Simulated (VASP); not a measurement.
A run of VASP 6.6.1 is set up as follows.

Contents of INCAR:

```
SYSTEM = HF
ALGO = Normal
EDIFF = 1E-6
ENCUT = 520
GGA = PE
ISIF = 2
ISMEAR = -1
LASPH = .TRUE.
LCHARG = .TRUE.
LELF = .TRUE.
LREAL = Auto
LVHAR = .TRUE.
LWAVE = .FALSE.
NBANDS = 46
NELM = 100
PREC = Accurate
SIGMA = 0.02
```

KPOINTS

```
k-points
0
G
  1 1 1
  0 0 0
```

File POSCAR:

```
HF
1.0
    6.4792240000      0.0000000000      0.0000000000
    0.0000000000      6.4792240000      0.0000000000
    0.0000000000      0.0000000000      6.4792240000
F H
8 8
Direct
    0.1347074897      0.2963626508      0.1547407529
    0.6728120528      0.6672866998      0.4054652224
    0.6667465116      1.0444923651      0.9085810276
    0.3367532902      0.6775965764      0.9771231864
    0.2531630331      0.7463548104      0.3702758232
    0.9180883390      0.7714658422      0.7520345029
    1.0946989948      0.3774526085      0.6889559614
    0.2558176720      0.9808427676      0.6884312072
    0.1551266016      0.3946305916      0.0572599435
    0.7327266352      0.6066312879      0.2822097214
    0.7673912802      1.0061235728      0.8261328826
    0.2899421289      0.7739352737      0.8861555026
    0.3423866809      0.7596280048      0.2627783821
    0.8329546872      0.6939102584      0.6706667342
    1.1929206337      0.3168589325      0.6057361190
    0.1656371195      0.8920975722      0.6255224391
```

Potentials or basis: VASP PAW PBE potentials, release 64 (F, H).

Run with:

```console
$ cat potpaw_PBE.64/F/POTCAR potpaw_PBE.64/H/POTCAR > POTCAR
$ mpirun -np 1 vasp_gam > vasp.out
```

(1) What does it give for the pressure?

(2) What does it give for the largest force?

## Answers

(1) 2.7 GPa.

(2) 4.714 eV/Å.

Caveat: the k points lie up to 0.97 Å⁻¹ apart, too coarse for converged energies, forces and pressures; the atoms stand as in a frame of molecular dynamics.

Run time: the PBE single point behind this (16 atoms in its input) needed 36 s (wall time) on one MPI rank of Intel Xeon Platinum 8375C (Ice Lake). The host was shared, so the time is rough.
